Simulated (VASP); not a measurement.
# Lu (P6_3/mmc) in VASP: further runs

Lu is run at these levels: PBEsol; tasks: single point, relaxation of cell and atoms.

Program: VASP 6.6.1. These are calculated values, not measurements. Logs are shortened: lines on timing, memory, paths and dates and some standing lists are left out, and cuts for length are marked.

### Step 1. The cell of the first run

It takes space group P6_3/mmc (No. 194, hexagonal). The conventional cell has a = 3.444 Å, b = 3.444 Å, c = 5.365 Å, α = 90.00°, β = 90.00°, γ = 120.00°. Lu (site symmetry -6m2) has 12 Lu at 3.34 to 3.44 Å within 4.4 Å.

### Step 2. Single point, PBEsol

INCAR reads:

```
PREC = Accurate
ENCUT = 600
EDIFF = 1E-6
ISMEAR = -1
SIGMA = 0.05
LREAL = False
LASPH = True
NELM = 120
ALGO = Normal
ISIF = 2
LWAVE = False
LCHARG = False
GGA = PS
NBANDS = 32
GGA_COMPAT = False
```

KPOINTS reads:

```
regular mesh
0
Gamma
  8 8 5
```

POSCAR reads:

```
Lu
1.0
    3.4441945106      0.0000000000      0.0000000000
   -1.7220972553      2.9827599417      0.0000000000
    0.0000000000      0.0000000000      5.3649287309
Lu
2
Direct
    0.3333333333      0.6666666667      0.2500000000
    0.6666666667      0.3333333333      0.7500000000
```

Potentials or basis: VASP PAW PBE potentials, release 64 (Lu).

Started as:

```bash
> cat potpaw_PBE.64/Lu/POTCAR > POTCAR
> mpirun -np 1 vasp_std > vasp.out
```

OUTCAR:

```text
PREC = Accurate
   ENCUT = 600
   EDIFF = 1E-6
   ISMEAR = -1
   LREAL = False
   LASPH = True
   NELM = 120
   ISIF = 2
   GGA = PS

 ion  position               nearest neighbor table
   1  0.333  0.667  0.250-   2 3.34   2 3.34   2 3.34   2 3.34   2 3.34   2 3.34
   2  0.667  0.333  0.750-   1 3.34   1 3.34   1 3.34   1 3.34   1 3.34   1 3.34

  LATTYP: Found a hexagonal cell.
 ALAT       =     3.4441945106
 C/A-ratio  =     1.5576729811

  Lattice vectors:

 A1 = (   3.4441945106,   0.0000000000,   0.0000000000)
 A2 = (  -1.7220972553,   2.9827599417,   0.0000000000)
 A3 = (   0.0000000000,   0.0000000000,   5.3649287309)

Analysis of symmetry for initial positions (statically):
=====================================================================
 Subroutine PRICEL returns:
 Original cell was already a primitive cell.

 Routine SETGRP: Setting up the symmetry group for a
 hexagonal supercell.

 Subroutine GETGRP returns: Found 24 space group operations
 (whereof 12 operations were pure point group operations)
 out of a pool of 24 trial point group operations.

The static configuration has the point symmetry D_3d.
 The point group associated with its full space group is D_6h.

Analysis of symmetry for dynamics (positions and initial velocities):
=====================================================================
 Subroutine PRICEL returns:
 Original cell was already a primitive cell.

 Routine SETGRP: Setting up the symmetry group for a
 hexagonal supercell.

 Subroutine GETGRP returns: Found 24 space group operations
 (whereof 12 operations were pure point group operations)
 out of a pool of 24 trial point group operations.

The dynamic configuration has the point symmetry D_3d.
 The point group associated with its full space group is D_6h.

 Subroutine INISYM returns: Found 24 space group operations
 (whereof 12 operations are pure point group operations),
 and found     1 'primitive' translations

----------------------------------------------------------------------------------------

                                     Primitive cell

  volume of cell :      55.1150

  direct lattice vectors                    reciprocal lattice vectors
     3.444194511  0.000000000  0.000000000     0.290343648  0.167629984  0.000000000
    -1.722097255  2.982759942  0.000000000     0.000000000  0.335259967  0.000000000
     0.000000000  0.000000000  5.364928731     0.000000000  0.000000000  0.186395766

  length of vectors
     3.444194511  3.444194511  5.364928731     0.335259967  0.335259967  0.186395766

  position of ions in fractional coordinates (direct lattice)
     0.333333333  0.666666667  0.250000000
     0.666666667  0.333333333  0.750000000

  ion indices of the primitive-cell ions
   primitive index   ion index
                 1           1
                 2           2

----------------------------------------------------------------------------------------

 KPOINTS: regular mesh

Automatic generation of k-mesh.
 Grid dimensions read from file:
 generate k-points for:    8    8    5

 Generating k-lattice:

  Cartesian coordinates                     Fractional coordinates (reciprocal lattice)
     0.036292956  0.020953748  0.000000000     0.125000000  0.000000000  0.000000000
     0.000000000  0.041907496  0.000000000     0.000000000  0.125000000  0.000000000
     0.000000000  0.000000000  0.037279153     0.000000000  0.000000000  0.200000000

  Length of vectors
     0.041907496  0.041907496  0.037279153

  Shift w.r.t. Gamma in fractional coordinates (k-lattice)
     0.000000000  0.000000000  0.000000000

 Subroutine IBZKPT returns following result:
 ===========================================

 Found     30 irreducible k-points:

 Following reciprocal coordinates:
            Coordinates               Weight
  0.000000  0.000000  0.000000      1.000000
  0.125000 -0.000000  0.000000      6.000000
  0.250000 -0.000000  0.000000      6.000000
  0.375000 -0.000000  0.000000      6.000000
  0.500000 -0.000000  0.000000      3.000000
  0.125000  0.125000  0.000000      6.000000
[... 16 lines left out ...]
  0.250000 -0.000000  0.400000     12.000000
  0.375000 -0.000000  0.400000     12.000000
 [... further k-points ...]
   k-points           NKPTS =     30   k-points in BZ     NKDIM =     30   number of bands    NBANDS=     32
   number of dos      NEDOS =    301   number of ions     NIONS =      2
   total plane-waves  NPLWV =  37632
   dimension x,y,z NGX =    28 NGY =   28 NGZ =   48
   dimension x,y,z NGXF=    56 NGYF=   56 NGZF=   96
   ions per type =               2
   NGX,Y,Z   is equivalent  to a cutoff of  13.52, 13.52, 14.87 a.u.
   NGXF,Y,Z  is equivalent  to a cutoff of  27.03, 27.03, 29.75 a.u.
 SYSTEM =  unknown system
   PREC   = accura    normal or accurate (medium, high low for compatibility)
   ISTART =      0    job   : 0-new  1-cont  2-samecut
   ICHARG =      2    charge: 1-file 2-atom 10-const
   ISPIN  =      1    spin polarized calculation?
   LNONCOLLINEAR =      F non collinear calculations
   LSORBIT =      F    spin-orbit coupling
   LASPH  =      T    aspherical Exc in radial PAW
   ENCUT  =  600.0 eV  44.10 Ry    6.64 a.u.   6.88  6.88 10.72*2*pi/ulx,y,z
   NELM   =    120;   NELMIN=  2; NELMDL= -5     # of ELM steps
   EDIFF  = 0.1E-05   stopping-criterion for ELM
   LREAL  =      F    real-space projection
   EDIFFG = 0.1E-04   stopping-criterion for IOM
   NSW    =      0    number of steps for IOM
   IBRION =     -1    ionic relax: 0-MD 1-quasi-New 2-CG
   NFREE  =      0    steps in history (QN), initial steepest desc. (CG)
   ISIF   =      2    stress and relaxation
   ISYM   =      2    0-nonsym 1-usesym 2-fastsym
   POTIM  = 0.5000    time-step for ionic-motion
   TEBEG  =    0.0;   TEEND  =   0.0 temperature during run
   PSTRESS=    0.0 pullay stress
   NELECT =      50.0000    total number of electrons
   NUPDOWN=      -1.0000    fix difference up-down
   EMIN   =  10.00;   EMAX   =-10.00  energy-range for DOS
   EFERMI =   0.00;   METHOD = LEGACY
   ISMEAR =    -1;   SIGMA  =   0.05  broadening in eV -4-tet -1-fermi 0-gaus
   EFERMI_NEDOS =   21; number of points for ismear=-14 and -15
   IALGO  =     38    algorithm
   IMIX   =      4    mixing-type and parameters
     AMIX     =   0.40;   BMIX     =  1.00
     AMIX_MAG =   1.60;   BMIX_MAG =  1.00
  volume/ion in A,a.u.               =      27.56       185.97
  Fermi-wavevector in a.u.,A,eV,Ry     =   1.584801  2.994840 34.172333  2.511596
  Thomas-Fermi vector in A             =   2.684363
   LORBIT       =      0    0 simple, 1 ext, 2 COOP (PROOUT), +10 PAW based schemes
   GGA     = PS    functional components
   LHFCALC =     F    Hartree Fock is set to
   AEXX    =    0.0000 exact exchange contribution
   IVDW    =     0    specifies the selected vdW correction
   LEPSILON=     F    determine dielectric tensor
   LRPA    =     F    only Hartree local field effects (RPA)
 non-spin polarized calculation
  energy-cutoff  :      600.00
  volume of cell :       55.12
 maximum number of plane-waves:      1858
 NGX is ok and might be reduce to    28

 number of electron      49.9999999 magnetization

 Free energy of the ion-electron system (eV)
  ---------------------------------------------------
  ext. energy  EPLUGINS =         0.00000000
  ---------------------------------------------------
  free energy    TOTEN  =        -9.90529524 eV

  energy without entropy =       -9.87159408  energy(sigma->0) =       -9.88844466

 E-fermi :   2.2759     XC(G=0): -11.0453

 val. band max:        2.2654918086   @ k =   0.2500   0.1250   0.0000
 cond. band min:       2.3206780131   @ k =   0.2500   0.1250   0.4000
 fundamental gap:      0.0551862046
 Fermi energy:         2.2759487138

 k-point     1 :       0.0000    0.0000    0.0000
  band No.  band energies     occupation
      1     -53.7663      2.00000
      2     -53.7194      2.00000
      3     -24.7789      2.00000
      4     -24.2613      2.00000
      5     -24.2613      2.00000
      6     -24.1583      2.00000
[... 24 lines left out ...]
     31       5.8200      0.00000
     32       5.8200      0.00000

 k-point     2 :       0.1250   -0.0000    0.0000
  band No.  band energies     occupation
      1     -53.7617      2.00000
      2     -53.7180      2.00000
      3     -24.7492      2.00000
      4     -24.3193      2.00000
      5     -24.2813      2.00000
      6     -24.2195      2.00000
[... 24 lines left out ...]
     31       5.5392      0.00000
     32       5.6527      0.00000

 k-point     3 :       0.2500   -0.0000    0.0000
  band No.  band energies     occupation
      1     -53.7501      2.00000
      2     -53.7151      2.00000
      3     -24.6688      2.00000
      4     -24.4600      2.00000
      5     -24.3605      2.00000
      6     -24.3270      2.00000
[... 24 lines left out ...]
     31       6.4171      0.00000
     32       6.6646      0.00000

 k-point     4 :       0.3750   -0.0000    0.0000
  band No.  band energies     occupation
      1     -53.7368      2.00000
      2     -53.7139      2.00000
      3     -24.6014      2.00000
      4     -24.5654      2.00000
      5     -24.4930      2.00000
      6     -24.3703      2.00000
[... 24 lines left out ...]
     31       7.6656      0.00000
     32       8.0401      0.00000

 k-point     5 :       0.5000   -0.0000    0.0000
  band No.  band energies     occupation
      1     -53.7301      2.00000
      2     -53.7146      2.00000
      3     -24.6597      2.00000
      4     -24.5458      2.00000
      5     -24.5042      2.00000
      6     -24.3877      2.00000
[... 584 lines left out ...]
     31       7.3540      0.00000
     32       7.3540      0.00000

 k-point    22 :       0.1250   -0.0000    0.4000
  band No.  band energies     occupation
      1     -53.7466      2.00000
      2     -53.7331      2.00000
      3     -24.5627      2.00000
      4     -24.3928      2.00000
      5     -24.2650      2.00000
      6     -24.2417      2.00000
[... 24 lines left out ...]
     31       7.2304      0.00000
     32       7.3063      0.00000

 k-point    23 :       0.2500   -0.0000    0.4000
  band No.  band energies     occupation
      1     -53.7380      2.00000
      2     -53.7272      2.00000
      3     -24.6001      2.00000
      4     -24.5090      2.00000
      5     -24.3242      2.00000
      6     -24.2788      2.00000
[... 24 lines left out ...]
     31       7.3159      0.00000
     32       7.3750      0.00000

 k-point    24 :       0.3750   -0.0000    0.4000
  band No.  band energies     occupation
      1     -53.7289      2.00000
      2     -53.7218      2.00000
      3     -24.6837      2.00000
      4     -24.6342      2.00000
      5     -24.3298      2.00000
      6     -24.3150      2.00000
[... 24 lines left out ...]
     31       7.8596      0.00000
     32       8.1872      0.00000

 [... further k-points ...]
[... 5 lines left out ...]
  --------------------------------------------------------------------------------------
  -------------------------------------------------------------------------------------
  Total        0.0483473      0.0483473      0.0529993      0.0000000      0.0000000     -0.0000000
  in kB        1.4054427      1.4054427      1.5406749      0.0000000      0.0000000     -0.0000000
  external PRESSURE =       1.4505201 kB  Pullay stress =       0.0000000 kB

 VOLUME and BASIS-vectors are now :
 -----------------------------------------------------------------------------
  energy-cutoff  :      600.00
  volume of cell :       55.12
      direct lattice vectors                 reciprocal lattice vectors
     3.444194511  0.000000000  0.000000000     0.290343648  0.167629984  0.000000000
    -1.722097255  2.982759942  0.000000000     0.000000000  0.335259967  0.000000000
     0.000000000  0.000000000  5.364928731     0.000000000  0.000000000  0.186395766

 POSITION                                       TOTAL-FORCE (eV/Angst)
 -----------------------------------------------------------------------------------
     -0.00000      1.98851      1.34123        -0.000000     -0.000000      0.000000
      1.72210      0.99425      4.02370         0.000000      0.000000      0.000000
 -----------------------------------------------------------------------------------
    total drift:                               -0.000000      0.000000     -0.000000

  FREE ENERGIE OF THE ION-ELECTRON SYSTEM (eV)
  ---------------------------------------------------
  free  energy   TOTEN  =        -9.9052952361 eV

  energy  without entropy=       -9.8715940796  energy(sigma->0) =       -9.88844466
```

It took 58 s on 1 thread of Intel Xeon Platinum 8259CL at 2.50GHz (Skylake/Cascade Lake), shared host; peak memory 0.22 GiB.

What came out:

* Free energy: -9.9053 eV
* Pressure: 0.1 GPa
* Band gap on the k mesh: zero (bands 25 and 26 overlap by 1.61 eV)

Caveat: the PAW data sets were made with another functional, which shifts forces and pressure a little; spin-orbit coupling is left out, which moves the levels of the heavy elements.

### Step 3. Relaxation of cell and atoms, PBEsol

This run uses another cell than the first one, of 29.50 Å³/atom.

INCAR reads:

```
SYSTEM = Lu
ALGO = Normal
EDIFF = 1E-7
EDIFFG = -0.03
ENCUT = 600
GGA = PS
GGA_COMPAT = .False.
IBRION = 2
ISIF = 3
ISMEAR = -1
LASPH = .True.
LCHARG = .False.
LREAL = .False.
LWAVE = .False.
NELM = 120
NELMIN = 4
NSW = 50
PREC = Accurate
SIGMA = 0.05
```

KPOINTS reads:

```
k-points
0
Gamma
  8 8 5
  0 0 0
```

POSCAR reads:

```
Lu
1.0
    3.5031000000      0.0000000000      0.0000000000
   -1.7515500000      3.0337735900      0.0000000000
    0.0000000000      0.0000000000      5.5509000000
Lu
2
Direct
    0.3333333339      0.6666666678      0.2500000000
    0.6666666661      0.3333333322      0.7500000000
```

Potentials or basis: VASP PAW PBE potentials, release 64 (Lu).

Started as:

```bash
> cat potpaw_PBE.64/Lu/POTCAR > POTCAR
> mpirun -np 1 vasp_std > vasp.out
```

It took 5.1 min on 1 thread of Intel Xeon Platinum 8259CL at 2.50GHz (Skylake/Cascade Lake), shared host; peak memory 0.23 GiB.

Results (log left out):

| Quantity | Value |
| --- | --- |
| Free energy | -9.9058 eV |
| Relaxed volume | 27.64 Å³/atom |
| Relaxed cell | a = 3.448 Å, b = 3.448 Å, c = 5.370 Å, α = 90.00°, β = 90.00°, γ = 120.00° |
| Space group after relaxing (to 0.1 Å) | P6_3/mmc (No. 194) |
| Energy gained by relaxing | 17.8 meV/atom |
| Ionic steps | 6 |
| Pressure after relaxing | 0.1 GPa |
| Band gap on the k mesh | zero (bands 25 and 26 overlap by 1.61 eV) |

The path:
| step | energy change (eV) | largest force (eV/Å) | pressure (GPa) | volume (Å³) |
| --- | --- | --- | --- | --- |
| 1 | 0.0000 | 0.0000 | -2.83 | 58.99 |
| 2 | -0.0335 | 0.0000 | 0.71 | 54.66 |
| 3 | -0.0347 | 0.0000 | 0.03 | 55.33 |
| 4 | -0.0347 | 0.0000 | 0.09 | 55.26 |
| 5 | -0.0354 | 0.0000 | 0.09 | 55.28 |
| 6 | -0.0355 | 0.0000 | 0.07 | 55.29 |

Final structure:
```
CELL_PARAMETERS angstrom
3.44800 0.00000 0.00000
-1.72400 2.98606 0.00000
0.00000 0.00000 5.36996
ATOMIC_POSITIONS crystal
Lu 0.33333 0.66667 0.25000
Lu 0.66667 0.33333 0.75000
```

Levels at points of the mesh, in eV from the Fermi level:
| k point | band 21 | band 22 | band 23 | band 24 | band 25 | band 26 | band 27 | band 28 | band 29 | band 30 |
| --- | --- | --- | --- | --- | --- | --- | --- | --- | --- | --- |
| (0.00, 0.00, 0.00) | -4.74 | -4.72 | -4.72 | -2.47 | 0.90 | 2.22 | 2.22 | 2.70 | 3.01 | 3.01 |
| (0.50, 0.00, 0.00) | -4.74 | -4.72 | -2.38 | -1.46 | -0.91 | -0.29 | 1.72 | 1.86 | 2.52 | 6.42 |

Caveat: the PAW data sets were made with another functional, which shifts forces and pressure a little; spin-orbit coupling is left out, which moves the levels of the heavy elements.

The gap in the log of VASP goes by the Fermi energy; the results here count the filled bands.